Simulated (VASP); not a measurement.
Input of a VASP 6.6.1 run:

The input INCAR:

```
PREC = Accurate ; ENCUT = 400
EDIFF = 1E-6 ; ISMEAR = 0
SIGMA = 0.02 ; LREAL = False
LASPH = True ; NELM = 120
ALGO = Normal ; ISIF = 2
LWAVE = False ; LCHARG = False
LDIPOL = True ; IDIPOL = 3
DIPOL = 0.5 0.5 0.500 ; GGA = PE
IVDW = 12 ; NBANDS = 18
GGA_COMPAT = False ; NELMDL = -8
```

The input KPOINTS:

```
regular mesh
0
Gamma
  9 9 1
```

The input POSCAR:

```
HfSeS
1.0
    3.6750000000      0.0000000000      0.0000000000
   -1.8375000000      3.1826433589      0.0000000000
    0.0000000000      0.0000000000     32.0000000000
Hf S Se
1 1 1
Direct
    0.0000000000      0.0000000000      0.5024325377
    0.3333333333      0.6666666667      0.5462213176
    0.6666666667      0.3333333333      0.4513463176
```

Potentials or basis: VASP PAW PBE potentials, release 64 (Hf_pv, S, Se).

The run is started by

```console
$ cat potpaw_PBE.64/Hf_pv/POTCAR potpaw_PBE.64/S/POTCAR potpaw_PBE.64/Se/POTCAR > POTCAR
$ mpirun -np 1 vasp_std > vasp.out
```

(1) What does it give for the band gap on the k mesh?

(2) What does it give for the dispersion energy per atom?

(3) Estimate the largest force.

Answers

(1) 0.76 eV (least direct gap 1.61 eV).

(2) -0.241 eV.

(3) 0.056 eV/Å.

Caveat: semilocal functionals underestimate gaps, and a narrow one can read as zero; spin-orbit coupling is left out, which moves the levels of the heavy elements.

Run time: the PBE+D3(BJ) single point behind this (3 atoms in its input) needed 1.8 min (wall time) on one MPI rank of Intel Xeon 8481C. The host was shared with other jobs, which can slow a run.
